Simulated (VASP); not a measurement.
# MgSi64 (a cell with a defect) in VASP: single point with PBE

Aim: the single point of MgSi64 (a cell with a defect) with PBE.

All numbers are computed with VASP 6.6.1; they aren't measurements. Logs are shortened: lines on timing, memory, paths and dates and some standing lists are left out, and cuts for length are marked.

### 1 The cell of the first run

The cell holds a defect, 65 atoms: a = 10.862 Å, b = 10.862 Å, c = 10.862 Å, α = 90.00°, β = 90.00°, γ = 90.00°.

### 2 Single point, PBE

Contents of INCAR:

```
SYSTEM = MgSi64
ALGO = Normal ; EDIFF = 1E-6
ENCUT = 520 ; GGA = PE
ISIF = 2 ; ISMEAR = 0
KPAR = 2 ; LASPH = .TRUE.
LCHARG = .FALSE. ; LREAL = Auto
LWAVE = .FALSE. ; NBANDS = 167
NCORE = 2 ; NELECT = 256.0
NELM = 80 ; PREC = Accurate
SIGMA = 0.01
```

Contents of KPOINTS:

```
Automatic mesh
0
Gamma
  2 2 2
  0.5 0.5 0.5
```

Contents of POSCAR:

```
MgSi64
1.0
   10.8620000000      0.0000000000      0.0000000000
    0.0000000000     10.8620000000      0.0000000000
    0.0000000000      0.0000000000     10.8620000000
Mg Si
1 64
Direct
    0.8750000000      0.8750000000      0.8750000000
    0.0079053317      0.0079053317      0.0079053317
   -0.0010820655      0.2515999933      0.2515999933
    0.2515999933     -0.0010820655      0.2515999933
    0.2515999933      0.2515999933     -0.0010820655
    0.1315343800      0.1315343800      0.1315343800
    0.1256338252      0.3750000000      0.3750000000
    0.3750000000      0.1256338252      0.3750000000
    0.3750000000      0.3750000000      0.1256338252
    0.0014048550      0.0014048550      0.4992196088
    0.0014048550      0.2507803912      0.7485951450
    0.2507803912      0.0014048550      0.7485951450
    0.2502285934      0.2502285934      0.4997714066
    0.1255827028      0.1255827028      0.6244172972
    0.1248187024      0.3750000000      0.8750000000
    0.3750000000      0.1248187024      0.8750000000
    0.3750000000      0.3750000000      0.6243661748
    0.0014048550      0.4992196088      0.0014048550
    0.0014048550      0.7485951450      0.2507803912
    0.2502285934      0.4997714066      0.2502285934
    0.2507803912      0.7485951450      0.0014048550
    0.1255827028      0.6244172972      0.1255827028
    0.1248187024      0.8750000000      0.3750000000
    0.3750000000      0.6243661748      0.3750000000
    0.3750000000      0.8750000000      0.1248187024
   -0.0010820655      0.4984000067      0.4984000067
    0.0079053317      0.7420946683      0.7420946683
    0.2515999933      0.4984000067      0.7510820655
    0.2515999933      0.7510820655      0.4984000067
    0.1315343800      0.6184656200      0.6184656200
    0.1295162154      0.8750000000      0.8750000000
    0.3750000000      0.6251812976      0.8750000000
    0.3750000000      0.8750000000      0.6251812976
    0.4992196088      0.0014048550      0.0014048550
    0.4997714066      0.2502285934      0.2502285934
    0.7485951450      0.0014048550      0.2507803912
    0.7485951450      0.2507803912      0.0014048550
    0.6244172972      0.1255827028      0.1255827028
    0.6243661748      0.3750000000      0.3750000000
    0.8750000000      0.1248187024      0.3750000000
    0.8750000000      0.3750000000      0.1248187024
    0.4984000067     -0.0010820655      0.4984000067
    0.4984000067      0.2515999933      0.7510820655
    0.7420946683      0.0079053317      0.7420946683
    0.7510820655      0.2515999933      0.4984000067
    0.6184656200      0.1315343800      0.6184656200
    0.6251812976      0.3750000000      0.8750000000
    0.8750000000      0.1295162154      0.8750000000
    0.8750000000      0.3750000000      0.6251812976
    0.4984000067      0.4984000067     -0.0010820655
    0.4984000067      0.7510820655      0.2515999933
    0.7510820655      0.4984000067      0.2515999933
    0.7420946683      0.7420946683      0.0079053317
    0.6184656200      0.6184656200      0.1315343800
    0.6251812976      0.8750000000      0.3750000000
    0.8750000000      0.6251812976      0.3750000000
    0.8750000000      0.8750000000      0.1295162154
    0.4997714066      0.4997714066      0.4997714066
    0.4992196088      0.7485951450      0.7485951450
    0.7485951450      0.4992196088      0.7485951450
    0.7485951450      0.7485951450      0.4992196088
    0.6244172972      0.6244172972      0.6244172972
    0.6204837846      0.8750000000      0.8750000000
    0.8750000000      0.6204837846      0.8750000000
    0.8750000000      0.8750000000      0.6204837846
```

Potentials or basis: VASP PAW PBE potentials, release 64 (Mg, Si).

The run is started by

```console
> cat potpaw_PBE.64/Mg/POTCAR potpaw_PBE.64/Si/POTCAR > POTCAR
> mpirun -np 4 vasp_std > vasp.out
```

OUTCAR:

```text
SYSTEM = MgSi64
   EDIFF = 1E-6
   ENCUT = 520
   GGA = PE
   ISIF = 2
   ISMEAR = 0
   LASPH = .TRUE.
   LREAL = Auto
   NELECT = 256.0
   NELM = 80
   PREC = Accurate

 ion  position               nearest neighbor table
   1  0.875  0.875  0.875-   2 2.50  27 2.50  44 2.50  53 2.50  48 2.76  31 2.76  57 2.76  63 2.76
                            64 2.76  65 2.76
   2  0.008  0.008  0.008-   6 2.33  31 2.43  48 2.43  57 2.43   1 2.50
   3  0.999  0.252  0.252-   6 2.34   7 2.34  40 2.35  41 2.35
   4  0.252  0.999  0.252-   6 2.34   8 2.34  23 2.35  25 2.35
   5  0.252  0.252  0.999-   6 2.34   9 2.34  15 2.35  16 2.35
   6  0.132  0.132  0.132-   2 2.33   3 2.34   4 2.34   5 2.34
   7  0.126  0.375  0.375-   3 2.34  26 2.34  20 2.35  13 2.35
   8  0.375  0.126  0.375-   4 2.34  42 2.34  35 2.35  13 2.35
[... 43 lines left out ...]
  52  0.751  0.498  0.252-  54 2.34  39 2.34  41 2.35  56 2.35
  53  0.742  0.742  0.008-  54 2.33  57 2.43  63 2.43  64 2.43   1 2.50
  54  0.618  0.618  0.132-  53 2.33  51 2.34  52 2.34  50 2.34
  55  0.625  0.875  0.375-  36 2.35  61 2.35  51 2.35  42 2.35
  56  0.875  0.625  0.375-  19 2.35  61 2.35  52 2.35  26 2.35
  57  0.875  0.875  0.130-  19 2.35  36 2.35   2 2.43  53 2.43   1 2.76
  58  0.500  0.500  0.500-  62 2.35  24 2.35  39 2.35  17 2.35
  59  0.499  0.749  0.749-  62 2.34  32 2.35  33 2.35  63 2.35
  60  0.749  0.499  0.749-  62 2.34  47 2.35  49 2.35  64 2.35
  61  0.749  0.749  0.499-  62 2.34  56 2.35  55 2.35  65 2.35
  62  0.624  0.624  0.624-  59 2.34  60 2.34  61 2.34  58 2.35
  63  0.620  0.875  0.875-  34 2.35  59 2.35  53 2.43  44 2.43   1 2.76
  64  0.875  0.620  0.875-  18 2.35  60 2.35  53 2.43  27 2.43   1 2.76
  65  0.875  0.875  0.620-  10 2.35  61 2.35  44 2.43  27 2.43   1 2.76

  LATTYP: Found a simple cubic cell.
 ALAT       =    10.8620000000

  Lattice vectors:

 A1 = (  10.8620000000,   0.0000000000,   0.0000000000)
 A2 = (   0.0000000000,  10.8620000000,   0.0000000000)
 A3 = (   0.0000000000,   0.0000000000,  10.8620000000)

Analysis of symmetry for initial positions (statically):
=====================================================================
 Subroutine PRICEL returns:
 Original cell was already a primitive cell.

 Routine SETGRP: Setting up the symmetry group for a
 simple cubic supercell.

 Subroutine GETGRP returns: Found 24 space group operations
 (whereof  6 operations were pure point group operations)
 out of a pool of 48 trial point group operations.

The static configuration has the point symmetry C_3v.
 The point group associated with its full space group is T_d .

Analysis of symmetry for dynamics (positions and initial velocities):
[... 223 lines left out ...]
   TEBEG  =    0.0;   TEEND  =   0.0 temperature during run
   PSTRESS=    0.0 pullay stress
   NELECT =     256.0000    total number of electrons
   NUPDOWN=      -1.0000    fix difference up-down
   EMIN   =  10.00;   EMAX   =-10.00  energy-range for DOS
   EFERMI =   0.00;   METHOD = LEGACY
   ISMEAR =     0;   SIGMA  =   0.01  broadening in eV -4-tet -1-fermi 0-gaus
   EFERMI_NEDOS =   21; number of points for ismear=-14 and -15
   IALGO  =     38    algorithm
   IMIX   =      4    mixing-type and parameters
     AMIX     =   0.40;   BMIX     =  1.00
     AMIX_MAG =   1.60;   BMIX_MAG =  1.00
  volume/ion in A,a.u.               =      19.72       133.05
  Fermi-wavevector in a.u.,A,eV,Ry     =   0.956999  1.808467 12.460868  0.915848
  Thomas-Fermi vector in A             =   2.085978
   LORBIT       =      0    0 simple, 1 ext, 2 COOP (PROOUT), +10 PAW based schemes
   GGA     = PE    functional components
   LHFCALC =     F    Hartree Fock is set to
   AEXX    =    0.0000 exact exchange contribution
   IVDW    =     0    specifies the selected vdW correction
   LEPSILON=     F    determine dielectric tensor
   LRPA    =     F    only Hartree local field effects (RPA)
 non-spin polarized calculation
 Gauss-broadening in eV      SIGMA  =   0.01
  energy-cutoff  :      520.00
  volume of cell :     1281.53
 maximum number of plane-waves:     34484
 NGX is ok and might be reduce to    80

 number of electron     255.9999982 magnetization

 Free energy of the ion-electron system (eV)
  ---------------------------------------------------
  ext. energy  EPLUGINS =         0.00000000
  ---------------------------------------------------
  free energy    TOTEN  =      -359.35283250 eV

  energy without entropy =     -359.35283250  energy(sigma->0) =     -359.35283250

 E-fermi :   5.6756     XC(G=0):  -9.4316

 val. band max:        5.6132723300   @ k =   0.2500   0.2500   0.2500
 cond. band min:       6.6370105536   @ k =   0.2500   0.2500   0.2500
 fundamental gap:      1.0237382235
 Fermi energy:         5.6755841168

 k-point     1 :       0.2500    0.2500    0.2500
  band No.  band energies     occupation
      1      -5.8943      2.00000
      2      -5.4057      2.00000
      3      -5.3098      2.00000
      4      -5.3098      2.00000
      5      -4.8640      2.00000
      6      -4.7985      2.00000
[... 132 lines left out ...]
    139       7.6910      0.00000
    140       7.8088      0.00000
 [bands above 140 left out]

------------------------ aborting loop because EDIFF is reached ----------------------------------------

  FORCE on cell =-STRESS in cart. coord.  units (eV):
  Direction    XX          YY          ZZ          XY          YZ          ZX
  --------------------------------------------------------------------------------------
  -------------------------------------------------------------------------------------
  Total        3.3549573      3.3549573      3.3549573     -0.0000000      0.0000000      0.0000000
  in kB        4.1943840      4.1943840      4.1943840     -0.0000000      0.0000000      0.0000000
  external PRESSURE =       4.1943840 kB  Pullay stress =       0.0000000 kB

 VOLUME and BASIS-vectors are now :
 -----------------------------------------------------------------------------
  energy-cutoff  :      520.00
  volume of cell :     1281.53
      direct lattice vectors                 reciprocal lattice vectors
    10.862000000  0.000000000  0.000000000     0.092064077  0.000000000  0.000000000
     0.000000000 10.862000000  0.000000000     0.000000000  0.092064077  0.000000000
     0.000000000  0.000000000 10.862000000     0.000000000  0.000000000  0.092064077

 POSITION                                       TOTAL-FORCE (eV/Angst)
 -----------------------------------------------------------------------------------
      9.50425      9.50425      9.50425         0.000000     -0.000000     -0.000000
      0.08587      0.08587      0.08587         0.002913      0.002913      0.002913
     10.85025      2.73288      2.73288         0.001501     -0.001524     -0.001524
      2.73288     10.85025      2.73288        -0.001524      0.001501     -0.001524
      2.73288      2.73288     10.85025        -0.001524     -0.001524      0.001501
      1.42873      1.42873      1.42873        -0.002913     -0.002913     -0.002913
[... 57 lines left out ...]
      9.50425      6.73969      9.50425         0.000000      0.009377      0.000000
      9.50425      9.50425      6.73969         0.000000     -0.000000      0.009377
 -----------------------------------------------------------------------------------
    total drift:                               -0.000000     -0.000000      0.000000

  FREE ENERGIE OF THE ION-ELECTRON SYSTEM (eV)
  ---------------------------------------------------
  free  energy   TOTEN  =      -359.3528325022 eV

  energy  without entropy=     -359.3528325022  energy(sigma->0) =     -359.35283250
```

Run time: 4.2 min. Hardware: 4 MPI ranks of Intel Xeon Platinum 8259CL at 2.50GHz (Skylake/Cascade Lake), shared host; peak memory 0.65 GiB.

What came out:

- Free energy: -359.3528 eV
- Largest force: 0.009 eV/Å

Forces in eV/Å, atoms in the order of the input:
```
Mg   0.000  0.000  0.000
Si   0.003  0.003  0.003
Si   0.002 -0.002 -0.002
Si  -0.002  0.002 -0.002
Si  -0.002 -0.002  0.002
Si  -0.003 -0.003 -0.003
Si  -0.005  0.000  0.000
Si   0.000 -0.005  0.000
Si   0.000  0.000 -0.005
Si  -0.002 -0.002  0.002
Si  -0.002 -0.002  0.002
Si  -0.002 -0.002  0.002
Si   0.003  0.003 -0.003
Si   0.000  0.000  0.000
Si   0.004  0.000  0.000
Si   0.000  0.004  0.000
Si   0.000  0.000  0.005
Si  -0.002  0.002 -0.002
Si  -0.002  0.002 -0.002
Si   0.003 -0.003  0.003
Si  -0.002  0.002 -0.002
Si   0.000  0.000  0.000
Si   0.004  0.000  0.000
Si   0.000  0.005  0.000
Si   0.000  0.000  0.004
Si   0.002  0.002  0.002
Si   0.003 -0.003 -0.003
Si  -0.002  0.002 -0.002
Si  -0.002 -0.002  0.002
Si  -0.003  0.003  0.003
Si  -0.009  0.000  0.000
Si   0.000 -0.004  0.000
Si   0.000  0.000 -0.004
Si   0.002 -0.002 -0.002
Si  -0.003  0.003  0.003
Si   0.002 -0.002 -0.002
Si   0.002 -0.002 -0.002
Si   0.000  0.000  0.000
Si   0.005  0.000  0.000
Si   0.000  0.004  0.000
Si   0.000  0.000  0.004
Si   0.002  0.002  0.002
Si   0.002 -0.002 -0.002
Si  -0.003  0.003 -0.003
Si  -0.002 -0.002  0.002
Si   0.003 -0.003  0.003
Si  -0.004  0.000  0.000
Si   0.000 -0.009  0.000
Si   0.000  0.000 -0.004
Si   0.002  0.002  0.002
Si   0.002 -0.002 -0.002
Si  -0.002  0.002 -0.002
Si  -0.003 -0.003  0.003
Si   0.003  0.003 -0.003
Si  -0.004  0.000  0.000
Si   0.000 -0.004  0.000
Si   0.000  0.000 -0.009
Si  -0.003 -0.003 -0.003
Si   0.002  0.002  0.002
Si   0.002  0.002  0.002
Si   0.002  0.002  0.002
Si   0.000  0.000  0.000
Si   0.009  0.000  0.000
Si   0.000  0.009  0.000
Si   0.000  0.000  0.009
```

Levels at points of the mesh, in eV from the Fermi level:
```tsv
k point	band 126	band 127	band 128	band 129	band 130	band 131
(0.25, 0.25, 0.25)	-0.51	-0.06	-0.06	0.96	1.09	1.09
```

Caveat: the cell carries a net charge on a neutralising background, which shifts energy and pressure; the cell is charged against a uniform background, so pressure and absolute levels hang on convention.
